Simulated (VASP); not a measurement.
# W (Im-3m) in VASP: further runs, part 2 of 3

VASP 6.6.1.

### 3 Electric field gradients, PBE

This run uses another cell than the first one, of 16.15 Å³/atom, 1.020 times its volume.

Input file INCAR:

```
  ALGO = Normal
  EDIFF = 1E-8
  ENCUT = 520
  GGA = PE
  ISIF = 2
  ISMEAR = -1
  LASPH = T
  LCHARG = F
  LEFG = T
  LREAL = F
  LWAVE = F
  NBANDS = 13
  NELM = 100
  PREC = Accurate
  SIGMA = 0.08
```

Input file KPOINTS:

```
k-points
0
Gamma
  14 14 14
```

Input file POSCAR:

```
W
1.0
   -1.5922712529      1.5922712529      1.5922712529
    1.5922712529     -1.5922712529      1.5922712529
    1.5922712529      1.5922712529     -1.5922712529
W
1
Direct
    0.0000000000      0.0000000000      0.0000000000
```

Potentials or basis: VASP PAW PBE potentials, release 64 (W_sv).

Started as:

```
> cat potpaw_PBE.64/W_sv/POTCAR > POTCAR
> mpirun -np 1 vasp_std > vasp.out
```

OUTCAR:

```text
EDIFF = 1E-8
   ENCUT = 520
   GGA = PE
   ISIF = 2
   ISMEAR = -1
   LASPH = T
   LREAL = F
   NELM = 100
   PREC = Accurate

 ion  position               nearest neighbor table
   1  0.000  0.000  0.000-

  LATTYP: Found a body centered cubic cell.
 ALAT       =     3.1845425058

  Lattice vectors:

 A1 = (  -1.5922712529,   1.5922712529,   1.5922712529)
 A2 = (   1.5922712529,  -1.5922712529,   1.5922712529)
 A3 = (   1.5922712529,   1.5922712529,  -1.5922712529)

Analysis of symmetry for initial positions (statically):
=====================================================================
 Subroutine PRICEL returns:
 Original cell was already a primitive cell.

 Routine SETGRP: Setting up the symmetry group for a
 body centered cubic supercell.

 Subroutine GETGRP returns: Found 48 space group operations
 (whereof 48 operations were pure point group operations)
 out of a pool of 48 trial point group operations.

The static configuration has the point symmetry O_h .

Analysis of symmetry for dynamics (positions and initial velocities):
=====================================================================
 Subroutine PRICEL returns:
 Original cell was already a primitive cell.

 Routine SETGRP: Setting up the symmetry group for a
 body centered cubic supercell.

 Subroutine GETGRP returns: Found 48 space group operations
 (whereof 48 operations were pure point group operations)
 out of a pool of 48 trial point group operations.

The dynamic configuration has the point symmetry O_h .

 Subroutine INISYM returns: Found 48 space group operations
 (whereof 48 operations are pure point group operations),
 and found     1 'primitive' translations

----------------------------------------------------------------------------------------

                                     Primitive cell

  volume of cell :      16.1477

  direct lattice vectors                    reciprocal lattice vectors
    -1.592271253  1.592271253  1.592271253     0.000000000  0.314016848  0.314016848
     1.592271253 -1.592271253  1.592271253     0.314016848  0.000000000  0.314016848
     1.592271253  1.592271253 -1.592271253     0.314016848  0.314016848  0.000000000

  length of vectors
     2.757894709  2.757894709  2.757894709     0.444086885  0.444086885  0.444086885

  position of ions in fractional coordinates (direct lattice)
     0.000000000  0.000000000  0.000000000

  ion indices of the primitive-cell ions
   primitive index   ion index
                 1           1

----------------------------------------------------------------------------------------

 KPOINTS: k-points

Automatic generation of k-mesh.
 Grid dimensions read from file:
 generate k-points for:   14   14   14

 Generating k-lattice:

  Cartesian coordinates                     Fractional coordinates (reciprocal lattice)
[... 60 lines left out ...]
   EDIFF  = 0.1E-07   stopping-criterion for ELM
   LREAL  =      F    real-space projection
   EDIFFG = 0.1E-06   stopping-criterion for IOM
   NSW    =      0    number of steps for IOM
   IBRION =     -1    ionic relax: 0-MD 1-quasi-New 2-CG
   NFREE  =      0    steps in history (QN), initial steepest desc. (CG)
   ISIF   =      2    stress and relaxation
   ISYM   =      2    0-nonsym 1-usesym 2-fastsym
   POTIM  = 0.5000    time-step for ionic-motion
   TEBEG  =    0.0;   TEEND  =   0.0 temperature during run
   PSTRESS=    0.0 pullay stress
   NELECT =      14.0000    total number of electrons
   NUPDOWN=      -1.0000    fix difference up-down
   EMIN   =  10.00;   EMAX   =-10.00  energy-range for DOS
   EFERMI =   0.00;   METHOD = LEGACY
   ISMEAR =    -1;   SIGMA  =   0.08  broadening in eV -4-tet -1-fermi 0-gaus
   EFERMI_NEDOS =   21; number of points for ismear=-14 and -15
   IALGO  =     38    algorithm
   IMIX   =      4    mixing-type and parameters
     AMIX     =   0.40;   BMIX     =  1.00
     AMIX_MAG =   1.60;   BMIX_MAG =  1.00
  volume/ion in A,a.u.               =      16.15       108.97
  Fermi-wavevector in a.u.,A,eV,Ry     =   1.561039  2.949936 33.155264  2.436843
  Thomas-Fermi vector in A             =   2.664163
   LORBIT       =      0    0 simple, 1 ext, 2 COOP (PROOUT), +10 PAW based schemes
   GGA     = PE    functional components
[... 5 lines left out ...]
 non-spin polarized calculation
  energy-cutoff  :      520.00
  volume of cell :       16.15
 maximum number of plane-waves:       466
 NGX is ok and might be reduce to    24
   NGX = 11   NGY = 11   NGZ = 11

 number of electron      14.0000002 magnetization

 Free energy of the ion-electron system (eV)
  ---------------------------------------------------
  ext. energy  EPLUGINS =         0.00000000
  ---------------------------------------------------
  free energy    TOTEN  =       -12.95412706 eV

  energy without entropy =      -12.94135869  energy(sigma->0) =      -12.94774287

 E-fermi :  11.2442     XC(G=0): -13.5376

 val. band max:       11.1899221449   @ k =   0.5000   0.5000   0.2143
 cond. band min:      11.2664357794   @ k =  -0.4286   0.5000   0.2857
 fundamental gap:      0.0765136345
 Fermi energy:        11.2442225902

 k-point     1 :       0.0000    0.0000    0.0000
  band No.  band energies     occupation
      1     -63.0390      2.00000
      2     -26.6268      2.00000
      3     -26.6268      2.00000
      4     -26.6268      2.00000
      5       1.6433      2.00000
      6       9.9748      2.00000
      7       9.9748      2.00000
      8       9.9748      2.00000
      9      13.3918      0.00000
     10      13.3918      0.00000
     11      25.6531      0.00000
     12      25.6531      0.00000
     13      25.6531      0.00000
[... 354 lines left out ...]
  band No.  band energies     occupation
      1     -62.9009      2.00000
      2     -27.5572      2.00000
      3     -27.3726      2.00000
      4     -26.7787      2.00000
      5       6.8172      2.00000
      6       8.2269      2.00000
      7       8.9087      2.00000
      8      13.6063      0.00000
      9      14.1855      0.00000
     10      19.3203      0.00000
     11      21.1633      0.00000
     12      23.1955      0.00000
     13      28.0863      0.00000

 [... further k-points ...]
[... 5 lines left out ...]
  --------------------------------------------------------------------------------------
  -------------------------------------------------------------------------------------
  Total        0.0506620      0.0506620      0.0506620     -0.0000000      0.0000000     -0.0000000
  in kB        5.0266888      5.0266888      5.0266888     -0.0000000      0.0000000     -0.0000000
  external PRESSURE =       5.0266888 kB  Pullay stress =       0.0000000 kB

 VOLUME and BASIS-vectors are now :
 -----------------------------------------------------------------------------
  energy-cutoff  :      520.00
  volume of cell :       16.15
      direct lattice vectors                 reciprocal lattice vectors
    -1.592271253  1.592271253  1.592271253     0.000000000  0.314016848  0.314016848
     1.592271253 -1.592271253  1.592271253     0.314016848  0.000000000  0.314016848
     1.592271253  1.592271253 -1.592271253     0.314016848  0.314016848  0.000000000

 POSITION                                       TOTAL-FORCE (eV/Angst)
 -----------------------------------------------------------------------------------
      0.00000      0.00000      0.00000        -0.000000      0.000000      0.000000
 -----------------------------------------------------------------------------------
    total drift:                                0.000000      0.000000     -0.000000

  FREE ENERGIE OF THE ION-ELECTRON SYSTEM (eV)
  ---------------------------------------------------
  free  energy   TOTEN  =       -12.9541270624 eV

  energy  without entropy=      -12.9413586854  energy(sigma->0) =      -12.94774287

 Electric field gradients (V/A^2)
---------------------------------------------------------------------
 ion       V_xx      V_yy      V_zz      V_xy      V_xz      V_yz
---------------------------------------------------------------------
   1      -0.000     0.000     0.000    -0.000    -0.000    -0.000
---------------------------------------------------------------------

 Electric field gradients after diagonalization (V/A^2)
 (convention: |V_zz| > |V_xx| > |V_yy|)
----------------------------------------------------------------------
 ion       V_xx      V_yy      V_zz     asymmetry (V_yy - V_xx)/ V_zz
----------------------------------------------------------------------
   1       0.000     0.000    -0.000       0.000
----------------------------------------------------------------------

           NMR quadrupolar parameters

 Cq : quadrupolar parameter    Cq=e*Q*V_zz/h
 eta: asymmetry parameters     (V_yy - V_xx)/ V_zz
 Q  : nuclear electric quadrupole moment in mb (millibarn)
----------------------------------------------------------------------
 ion       Cq(MHz)       eta       Q (mb)
----------------------------------------------------------------------
   1      -0.000       0.000       1.000
----------------------------------------------------------------------
```

OSZICAR:

```text
N       E                     dE             d eps       ncg     rms          rms(c)
DAV:   1     0.846428887338E+02    0.84643E+02   -0.76196E+03  2720   0.124E+03
DAV:   2    -0.119171628424E+02   -0.96560E+02   -0.92778E+02  3104   0.317E+02
DAV:   3    -0.135834039515E+02   -0.16662E+01   -0.16617E+01  2924   0.401E+01
DAV:   4    -0.135900616389E+02   -0.66577E-02   -0.66575E-02  3019   0.283E+00
DAV:   5    -0.135901178916E+02   -0.56253E-04   -0.56252E-04  2944   0.245E-01    0.202E+01
DAV:   6    -0.130893506776E+02    0.50077E+00   -0.42425E-01  2799   0.869E+00    0.798E+00
DAV:   7    -0.129582670618E+02    0.13108E+00   -0.22276E-01  2979   0.598E+00    0.698E-01
DAV:   8    -0.129541532558E+02    0.41138E-02   -0.42860E-03  2764   0.846E-01    0.791E-02
DAV:   9    -0.129541330057E+02    0.20250E-04   -0.10129E-04  3044   0.124E-01    0.453E-02
DAV:  10    -0.129541265530E+02    0.64527E-05   -0.13288E-05  2899   0.504E-02    0.723E-03
DAV:  11    -0.129541272681E+02   -0.71511E-06   -0.27142E-07  2859   0.610E-03    0.541E-04
DAV:  12    -0.129541270687E+02    0.19936E-06   -0.49810E-09  2082   0.895E-04    0.989E-05
DAV:  13    -0.129541270557E+02    0.13023E-07   -0.40619E-10  1507   0.281E-04    0.437E-05
DAV:  14    -0.129541270624E+02   -0.67059E-08   -0.61892E-11  1442   0.107E-04
   1 F= -.12954127E+02 E0= -.12947743E+02  d E =-.127684E-01
```

Run time: 12 s. Hardware: 1 thread of Intel Xeon Platinum 8488C (Sapphire Rapids), shared host; peak memory 0.15 GiB.

What came out:

- Free energy: -12.9541 eV
- Pressure: 0.5 GPa
- Band gap on the k mesh: zero (band 7 reaches 16.20 eV, above the bottom of band 8 at 9.97 eV)

Caveat: without QUAD_EFG the Cq values of the log hold for a quadrupole moment of 1 mb, not for the nuclei; spin-orbit coupling is left out, which moves the levels of the heavy elements.

### 4 Electric field gradients, PBE (volume scaled by 1.02)

Input file INCAR:

```
ALGO     = Normal         # electronic algorithm
EDIFF    = 1E-8           # SCF threshold, eV
ENCUT    = 520            # plane-wave cutoff, eV
GGA      = PE             # functional
ISIF     = 2              # what is computed and relaxed
ISMEAR   = -1             # smearing method
LASPH    = T              # aspherical terms in the spheres
LCHARG   = F              # write CHGCAR
LEFG     = T            
LREAL    = F              # projectors in reciprocal space
LWAVE    = F              # write WAVECAR
NBANDS   = 13             # bands
NELM     = 80             # most SCF steps
PREC     = Accurate       # precision mode
SIGMA    = 0.08           # smearing width, eV
```

KPOINTS is that of step 3.

Input file POSCAR:

```
W
1.0
   -1.6028164030      1.6028164030      1.6028164030
    1.6028164030     -1.6028164030      1.6028164030
    1.6028164030      1.6028164030     -1.6028164030
W
1
Direct
    0.0000000000      0.0000000000      0.0000000000
```

Potentials or basis: VASP PAW PBE potentials, release 64 (W_sv).

Started as:

```
> cat potpaw_PBE.64/W_sv/POTCAR > POTCAR
> mpirun -np 1 vasp_std > vasp.out
```

OUTCAR:

```text
EDIFF = 1E-8
   ENCUT = 520
   GGA = PE
   ISIF = 2
   ISMEAR = -1
   LASPH = T
   LREAL = F
   NELM = 80
   PREC = Accurate

 ion  position               nearest neighbor table
   1  0.000  0.000  0.000-

  LATTYP: Found a body centered cubic cell.
 ALAT       =     3.2056328060

  Lattice vectors:

 A1 = (  -1.6028164030,   1.6028164030,   1.6028164030)
[... 590 lines left out ...]
 -----------------------------------------------------------------------------------
    total drift:                               -0.000000      0.000000      0.000000

  FREE ENERGIE OF THE ION-ELECTRON SYSTEM (eV)
  ---------------------------------------------------
  free  energy   TOTEN  =       -12.9493529463 eV

  energy  without entropy=      -12.9370665291  energy(sigma->0) =      -12.94320974

 Electric field gradients (V/A^2)
---------------------------------------------------------------------
 ion       V_xx      V_yy      V_zz      V_xy      V_xz      V_yz
---------------------------------------------------------------------
   1       0.000     0.000    -0.000    -0.000    -0.000    -0.000
---------------------------------------------------------------------

 Electric field gradients after diagonalization (V/A^2)
 (convention: |V_zz| > |V_xx| > |V_yy|)
----------------------------------------------------------------------
 ion       V_xx      V_yy      V_zz     asymmetry (V_yy - V_xx)/ V_zz
----------------------------------------------------------------------
   1       0.000     0.000    -0.001       0.000
----------------------------------------------------------------------

           NMR quadrupolar parameters

 Cq : quadrupolar parameter    Cq=e*Q*V_zz/h
 eta: asymmetry parameters     (V_yy - V_xx)/ V_zz
 Q  : nuclear electric quadrupole moment in mb (millibarn)
----------------------------------------------------------------------
 ion       Cq(MHz)       eta       Q (mb)
----------------------------------------------------------------------
   1      -0.000       0.000       1.000
----------------------------------------------------------------------
```

OSZICAR:

```text
N       E                     dE             d eps       ncg     rms          rms(c)
DAV:   1     0.846978759484E+02    0.84698E+02   -0.75173E+03  2720   0.123E+03
DAV:   2    -0.119590820398E+02   -0.96657E+02   -0.92910E+02  3054   0.315E+02
DAV:   3    -0.135951833128E+02   -0.16361E+01   -0.16312E+01  2969   0.398E+01
DAV:   4    -0.136020464617E+02   -0.68631E-02   -0.68627E-02  2969   0.284E+00
DAV:   5    -0.136021074507E+02   -0.60989E-04   -0.60989E-04  3029   0.251E-01    0.195E+01
DAV:   6    -0.130856161790E+02    0.51649E+00   -0.44663E-01  2794   0.884E+00    0.753E+00
DAV:   7    -0.129535619776E+02    0.13205E+00   -0.22705E-01  2974   0.598E+00    0.741E-01
DAV:   8    -0.129493696268E+02    0.41924E-02   -0.42480E-03  2754   0.832E-01    0.815E-02
DAV:   9    -0.129493583661E+02    0.11261E-04   -0.99858E-05  3064   0.122E-01    0.468E-02
DAV:  10    -0.129493523772E+02    0.59889E-05   -0.12519E-05  2849   0.484E-02    0.936E-03
DAV:  11    -0.129493531548E+02   -0.77754E-06   -0.27143E-07  2924   0.591E-03    0.575E-04
DAV:  12    -0.129493529533E+02    0.20143E-06   -0.58231E-09  2012   0.918E-04    0.130E-04
DAV:  13    -0.129493529386E+02    0.14697E-07   -0.44334E-10  1467   0.287E-04    0.479E-05
DAV:  14    -0.129493529463E+02   -0.76750E-08   -0.59605E-11  1387   0.104E-04
   1 F= -.12949353E+02 E0= -.12943210E+02  d E =-.122864E-01
```

It took 12 s on 1 thread of Intel Xeon Platinum 8488C (Sapphire Rapids), shared host; peak memory 0.15 GiB.

Results:

| Item | Value |
| --- | --- |
| Free energy | -12.9494 eV |
| Pressure | -5.3 GPa |
| Band gap on the k mesh | zero (band 7 reaches 15.78 eV, above the bottom of band 8 at 9.72 eV) |

Caveat: the cell differs from its parent crystal (volume scaled by 1.02); without QUAD_EFG the Cq values of the log hold for a quadrupole moment of 1 mb, not for the nuclei; spin-orbit coupling is left out, which moves the levels of the heavy elements.

[end of part 2 of 3]
